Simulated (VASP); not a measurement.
# BP in VASP: further runs

Runs on BP. Level: PBE. Tasks: single point.

Everything below comes from runs of VASP 6.6.1. Logs are shortened: lines on timing, memory, paths and dates and some standing lists are left out, and cuts for length are marked.

**1. The cell of the first run**

The structure is cubic, space group F-43m (No. 216). Conventional cell: a = 4.757 Å, b = 4.757 Å, c = 4.757 Å, α = 90.00°, β = 90.00°, γ = 90.00°. B (site symmetry -43m) has 4 P at 2.06 Å within 2.7 Å. Within 2.7 Å of P (site symmetry -43m) lie 4 B at 2.06 Å.

**2. Single point, PBE (strain +4.9%)**

INCAR

```
SYSTEM = BP
ALGO = Normal
EDIFF = 1E-7
ENCUT = 520
GGA = PE
ISIF = 2
ISMEAR = 0
LASPH = .True.
LCHARG = .False.
LREAL = .False.
LWAVE = .False.
NBANDS = 11
NELM = 100
PREC = Accurate
SIGMA = 0.01
```

KPOINTS

```
k-points
0
Gamma
  6 6 6
  0 0 0
```

POSCAR

```
BP
1.0
    0.0000000000      2.3785556859      2.3785556859
    2.3785556859      0.0000000000      2.3785556859
    2.3785556859      2.3785556859      0.0000000000
B P
1 1
Direct
    0.0000000000      0.0000000000      0.0000000000
    0.2500000000      0.2500000000      0.2500000000
```

Potentials or basis: VASP PAW PBE potentials, release 64 (B, P).

Command:

```sh
$ cat potpaw_PBE.64/B/POTCAR potpaw_PBE.64/P/POTCAR > POTCAR
$ mpirun -np 1 vasp_std > vasp.out
```

OUTCAR:

```text
SYSTEM = BP
   EDIFF = 1E-7
   ENCUT = 520
   GGA = PE
   ISIF = 2
   ISMEAR = 0
   LASPH = .True.
   LREAL = .False.
   NELM = 100
   PREC = Accurate

 ion  position               nearest neighbor table
   1  0.000  0.000  0.000-   2 2.06   2 2.06   2 2.06   2 2.06
   2  0.250  0.250  0.250-   1 2.06   1 2.06   1 2.06   1 2.06

  LATTYP: Found a face centered cubic cell.
 ALAT       =     4.7571113718

  Lattice vectors:

 A1 = (   0.0000000000,   2.3785556859,   2.3785556859)
 A2 = (   2.3785556859,   0.0000000000,   2.3785556859)
 A3 = (   2.3785556859,   2.3785556859,   0.0000000000)

Analysis of symmetry for initial positions (statically):
=====================================================================
 Subroutine PRICEL returns:
 Original cell was already a primitive cell.

 Routine SETGRP: Setting up the symmetry group for a
 face centered cubic supercell.

 Subroutine GETGRP returns: Found 24 space group operations
 (whereof 24 operations were pure point group operations)
 out of a pool of 48 trial point group operations.

The static configuration has the point symmetry T_d .

Analysis of symmetry for dynamics (positions and initial velocities):
=====================================================================
 Subroutine PRICEL returns:
 Original cell was already a primitive cell.

 Routine SETGRP: Setting up the symmetry group for a
 face centered cubic supercell.

 Subroutine GETGRP returns: Found 24 space group operations
 (whereof 24 operations were pure point group operations)
 out of a pool of 48 trial point group operations.

The dynamic configuration has the point symmetry T_d .

 Subroutine INISYM returns: Found 24 space group operations
 (whereof 24 operations are pure point group operations),
 and found     1 'primitive' translations

----------------------------------------------------------------------------------------

                                     Primitive cell

  volume of cell :      26.9135

  direct lattice vectors                    reciprocal lattice vectors
     0.000000000  2.378555686  2.378555686    -0.210211602  0.210211602  0.210211602
     2.378555686  0.000000000  2.378555686     0.210211602 -0.210211602  0.210211602
     2.378555686  2.378555686  0.000000000     0.210211602  0.210211602 -0.210211602

  length of vectors
     3.363785710  3.363785710  3.363785710     0.364097174  0.364097174  0.364097174

[... 78 lines left out ...]
   ISYM   =      2    0-nonsym 1-usesym 2-fastsym
   POTIM  = 0.5000    time-step for ionic-motion
   TEBEG  =    0.0;   TEEND  =   0.0 temperature during run
   PSTRESS=    0.0 pullay stress
   NELECT =       8.0000    total number of electrons
   NUPDOWN=      -1.0000    fix difference up-down
   EMIN   =  10.00;   EMAX   =-10.00  energy-range for DOS
   EFERMI =   0.00;   METHOD = LEGACY
   ISMEAR =     0;   SIGMA  =   0.01  broadening in eV -4-tet -1-fermi 0-gaus
   EFERMI_NEDOS =   21; number of points for ismear=-14 and -15
   IALGO  =     38    algorithm
   IMIX   =      4    mixing-type and parameters
     AMIX     =   0.40;   BMIX     =  1.00
     AMIX_MAG =   1.60;   BMIX_MAG =  1.00
  volume/ion in A,a.u.               =      13.46        90.81
  Fermi-wavevector in a.u.,A,eV,Ry     =   1.092567  2.064653 16.241317  1.193703
  Thomas-Fermi vector in A             =   2.228835
   LORBIT       =      0    0 simple, 1 ext, 2 COOP (PROOUT), +10 PAW based schemes
   GGA     = PE    functional components
   LHFCALC =     F    Hartree Fock is set to
   AEXX    =    0.0000 exact exchange contribution
   IVDW    =     0    specifies the selected vdW correction
   LEPSILON=     F    determine dielectric tensor
   LRPA    =     F    only Hartree local field effects (RPA)
 non-spin polarized calculation
 Gauss-broadening in eV      SIGMA  =   0.01
  energy-cutoff  :      520.00
  volume of cell :       26.91
 maximum number of plane-waves:       745
 NGX is ok and might be reduce to    28
   NGX = 13   NGY = 13   NGZ = 13

 number of electron       8.0000000 magnetization

 Free energy of the ion-electron system (eV)
  ---------------------------------------------------
  ext. energy  EPLUGINS =         0.00000000
  ---------------------------------------------------
  free energy    TOTEN  =       -12.71538275 eV

  energy without entropy =      -12.71538275  energy(sigma->0) =      -12.71538275

 E-fermi :   5.9243     XC(G=0): -10.3042

 val. band max:        5.8438701684   @ k =   0.0000   0.0000   0.0000
 cond. band min:       7.3600686757   @ k =   0.3333   0.3333   0.0000
 fundamental gap:      1.5161985073
 Fermi energy:         5.9243349049

 k-point     1 :       0.0000    0.0000    0.0000
  band No.  band energies     occupation
      1      -8.4111      2.00000
      2       5.8439      2.00000
      3       5.8439      2.00000
      4       5.8439      2.00000
      5       9.0681      0.00000
      6       9.0681      0.00000
      7       9.0681      0.00000
      8      11.1714      0.00000
      9      16.4825      0.00000
     10      17.5914      0.00000
     11      17.5914      0.00000
[... 197 lines left out ...]
 k-point    16 :      -0.3333    0.5000    0.1667
  band No.  band energies     occupation
      1      -4.1472      2.00000
      2      -1.7572      2.00000
      3       1.2490      2.00000
      4       1.3852      2.00000
      5       9.6749      0.00000
      6      10.0614      0.00000
      7      14.1260      0.00000
      8      14.6503      0.00000
      9      17.7808      0.00000
     10      20.5270      0.00000
     11      20.9155      0.00000

------------------------ aborting loop because EDIFF is reached ----------------------------------------

  FORCE on cell =-STRESS in cart. coord.  units (eV):
  Direction    XX          YY          ZZ          XY          YZ          ZX
  --------------------------------------------------------------------------------------
  -------------------------------------------------------------------------------------
  Total       -2.8333832     -2.8333832     -2.8333832      0.0000000      0.0000000      0.0000000
  in kB     -168.6731412   -168.6731412   -168.6731412      0.0000000      0.0000000      0.0000000
  external PRESSURE =    -168.6731412 kB  Pullay stress =       0.0000000 kB

 VOLUME and BASIS-vectors are now :
 -----------------------------------------------------------------------------
  energy-cutoff  :      520.00
  volume of cell :       26.91
      direct lattice vectors                 reciprocal lattice vectors
     0.000000000  2.378555686  2.378555686    -0.210211602  0.210211602  0.210211602
     2.378555686  0.000000000  2.378555686     0.210211602 -0.210211602  0.210211602
     2.378555686  2.378555686  0.000000000     0.210211602  0.210211602 -0.210211602

 POSITION                                       TOTAL-FORCE (eV/Angst)
 -----------------------------------------------------------------------------------
      0.00000      0.00000      0.00000        -0.000000     -0.000000     -0.000000
      1.18928      1.18928      1.18928         0.000000      0.000000      0.000000
 -----------------------------------------------------------------------------------
    total drift:                                0.000000      0.000000      0.000000

  FREE ENERGIE OF THE ION-ELECTRON SYSTEM (eV)
  ---------------------------------------------------
  free  energy   TOTEN  =       -12.7153827507 eV

  energy  without entropy=      -12.7153827507  energy(sigma->0) =      -12.71538275
```

stdout:

```text
POSCAR found type information on POSCAR B P
 POSCAR found :  2 types and       2 ions
 scaLAPACK will be used
 LDA part: xc-table for (Slater+PW92), standard interpolation
 POSCAR, INCAR and KPOINTS ok, starting setup
 FFT: planning ... GRIDC
 FFT: planning ... GRID_SOFT
 FFT: planning ... GRID
 WAVECAR not read
 entering main loop
```

Wall time 7.4 s (1 thread of Intel Xeon Platinum 8259CL at 2.50GHz (Skylake/Cascade Lake), shared host); peak memory 0.14 GiB.

Results:

| Quantity | Value |
| --- | --- |
| Free energy | -12.7154 eV |
| Pressure | -16.9 GPa |
| Band gap on the k mesh | 1.52 eV, indirect (least direct gap 3.22 eV) |

Caveat: the cell differs from its parent crystal (strain +4.9%). A k mesh can miss the band edges.

**3. Single point, PBE**

This run uses another cell than the first one, of 11.67 Å³/atom, 0.867 times its volume.

INCAR

```
ALGO     = Normal         # electronic algorithm
EDIFF    = 1E-6           # SCF threshold, eV
ENCUT    = 520            # plane-wave cutoff, eV
GGA      = PE             # functional
ISIF     = 2              # what is computed and relaxed
ISMEAR   = -1             # smearing method
LASPH    = True           # aspherical terms in the spheres
LCHARG   = True           # write CHGCAR
LELF     = True           # ELF
LREAL    = False          # projectors in reciprocal space
LVHAR    = True         
LWAVE    = False          # write WAVECAR
NBANDS   = 11             # bands
NELM     = 100            # most SCF steps
PREC     = Accurate       # precision mode
SIGMA    = 0.02           # smearing width, eV
```

KPOINTS

```
k-points
0
Gamma
  10 10 10
```

POSCAR

```
BP
1.0
    0.0000000000      2.2683155501      2.2683155501
    2.2683155501      0.0000000000      2.2683155501
    2.2683155501      2.2683155501      0.0000000000
B P
1 1
Direct
    0.0000000000      0.0000000000      0.0000000000
    0.2500000000      0.2500000000      0.2500000000
```

Potentials or basis: VASP PAW PBE potentials, release 64 (B, P).

Command:

```sh
$ cat potpaw_PBE.64/B/POTCAR potpaw_PBE.64/P/POTCAR > POTCAR
$ mpirun -np 1 vasp_std > vasp.out
```

It took 8.2 s on 1 thread of Intel Xeon Platinum 8259CL at 2.50GHz (Skylake/Cascade Lake), shared host; peak memory 0.13 GiB.

The run converged. Its results:

```
Free energy            : -12.9303 eV
Pressure               : 1.0 GPa
Band gap on the k mesh : 1.24 eV, indirect (least direct gap 3.40 eV)
```

Levels at points of the mesh, in eV from the valence-band top:
| k point | band 1 | band 2 | band 3 | band 4 | band 5 | band 6 | band 7 | band 8 |
| --- | --- | --- | --- | --- | --- | --- | --- | --- |
| (0.00, 0.00, 0.00) | -15.47 | 0.00 | 0.00 | 0.00 | 3.40 | 3.40 | 3.40 | 7.39 |
| (0.50, 0.00, 0.00) | -12.14 | -9.04 | -1.76 | -1.76 | 3.79 | 4.71 | 4.71 | 10.13 |
| (0.50, 0.50, 0.00) | -10.61 | -8.59 | -4.12 | -4.12 | 1.33 | 1.66 | 12.13 | 12.13 |

A k mesh can miss the band edges.

**4. Single point, PBE (shear xy strain -5.8%)**

INCAR

```
SYSTEM = BP
PREC = Accurate
ENCUT = 520
EDIFF = 1E-6
ISMEAR = 0
SIGMA = 0.01
LREAL = .False.
LASPH = .True.
NELM = 80
ALGO = Normal
ISIF = 2
LWAVE = .False.
LCHARG = .False.
GGA = PE
NBANDS = 11
```

KPOINTS

```
regular mesh
0
Gamma
  6 6 6
  0 0 0
```

POSCAR

```
BP
1.0
   -0.0652140721      2.2683155501      2.2683155501
    2.2683155501     -0.0652140721      2.2683155501
    2.2031014781      2.2031014781      0.0000000000
B P
1 1
Direct
   -0.0022320362     -0.0022320362      0.0022320362
    0.2522320362      0.2522320362      0.2477679638
```

Command:

```sh
$ cat potpaw_PBE.64/B/POTCAR potpaw_PBE.64/P/POTCAR > POTCAR
$ mpirun -np 1 vasp_std > vasp.out
```

Wall time 7.4 s (1 thread of Intel Xeon Platinum 8259CL at 2.50GHz (Skylake/Cascade Lake), shared host); peak memory 0.13 GiB.

The run converged. Its results:

- Free energy: -12.8679 eV
- Pressure: 1.6 GPa
- Largest force: 0.027 eV/Å
- Band gap on the k mesh: 0.63 eV, indirect (least direct gap 2.68 eV)

Forces on the atoms (eV/Å):
```
B    0.000  0.000 -0.027
P    0.000  0.000  0.027
```

Stress tensor (GPa, compression positive):
```
 1.82 10.85  0.00
10.85  1.82  0.00
 0.00  0.00  1.16
```

Levels at points of the mesh, in eV from the valence-band top:
| k point | band 1 | band 2 | band 3 | band 4 | band 5 | band 6 | band 7 | band 8 | band 9 |
| --- | --- | --- | --- | --- | --- | --- | --- | --- | --- |
| (0.00, 0.00, 0.00) | -15.74 | -0.47 | -0.29 | 0.00 | 2.68 | 3.01 | 3.65 | 7.30 | 11.33 |
| (0.50, 0.00, 0.00) | -12.63 | -9.33 | -1.88 | -1.72 | 3.82 | 4.52 | 4.86 | 10.07 | 13.41 |
| (0.50, 0.50, 0.00) | -10.90 | -8.84 | -4.82 | -3.88 | 0.63 | 1.89 | 11.68 | 12.13 | 14.97 |
| (0.00, 0.00, 0.50) | -12.16 | -9.28 | -2.25 | -2.16 | 3.11 | 4.11 | 4.53 | 9.66 | 14.05 |
| (0.50, 0.00, 0.50) | -10.85 | -8.85 | -4.37 | -4.36 | 1.07 | 1.40 | 11.64 | 11.80 | 15.13 |

Caveat: the cell differs from its parent crystal (shear xy strain -5.8%).

**5. The runs side by side**

```tsv
cell	k mesh	smearing	gap on the mesh (eV)	pressure (GPa)
a = 3.364 Å, angles 60.0°, 2 atoms	6 × 6 × 6	gaussian 0.01 eV	1.52	-16.9
a = 3.208 Å, angles 60.0°, 2 atoms	10 × 10 × 10	fermi-dirac 0.02 eV	1.24	1.0
a = 3.209, b = 3.209, c = 3.116 Å, angles 61.0, 61.0, 61.9°, 2 atoms	6 × 6 × 6	gaussian 0.01 eV	0.63	1.6
```

Alike in all rows: task single point; level PBE; potentials or basis VASP PAW PBE potentials, release 64 (B, P); no spin polarisation; cutoff (eV) 520.

Absolute energies hang on the potentials; compare differences alone.
